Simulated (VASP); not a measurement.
Here is a VASP 6.6.1 calculation.

The input INCAR:

```
SYSTEM = NaI
PREC = Accurate
ENCUT = 520
EDIFF = 1E-8
ISMEAR = 0
SIGMA = 0.01
LREAL = .FALSE.
LASPH = .TRUE.
NELM = 80
ALGO = Normal
ISIF = 2
LWAVE = .FALSE.
LCHARG = .FALSE.
METAGGA = R2SCAN
LMIXTAU = .TRUE.
LCALCEPS = .TRUE.
```

Contents of KPOINTS:

```
Automatic mesh
0
G
  6 6 6
  0 0 0
```

Contents of POSCAR:

```
NaI
1.0
    0.0000000000      3.2297205588      3.2297205588
    3.2297205588      0.0000000000      3.2297205588
    3.2297205588      3.2297205588      0.0000000000
Na I
1 1
Direct
    0.0000000000      0.0000000000      0.0000000000
    0.5000000000      0.5000000000      0.5000000000
```

Potentials or basis: VASP PAW PBE potentials, release 64 (Na_pv, I).

Launch:

```console
$ cat potpaw_PBE.64/Na_pv/POTCAR potpaw_PBE.64/I/POTCAR > POTCAR
$ mpirun -np 1 vasp_std > vasp.out
```

Problem. What does it give for the electronic dielectric tensor (diagonal)?

Solution. 3.15.

Problem. Estimate the Born charges (mean of the diagonal).

Solution. Na +1.15; I -1.15 e.

Problem. What does it give for the band gap on the k mesh?

Solution. 4.46 eV.

Dipole moments of the cell (e·Å, modulo the quantum): ionic -22.608, -22.608, -22.608; electronic 0.000, 0.000, 0.008

Caveat: spin-orbit coupling is left out, which moves the levels of the heavy elements.

Timing: the VASP run behind this (2 atoms in its input) needed 55 min on one MPI rank of Intel Xeon 8259CL. The host was shared with other jobs, which can slow a run.
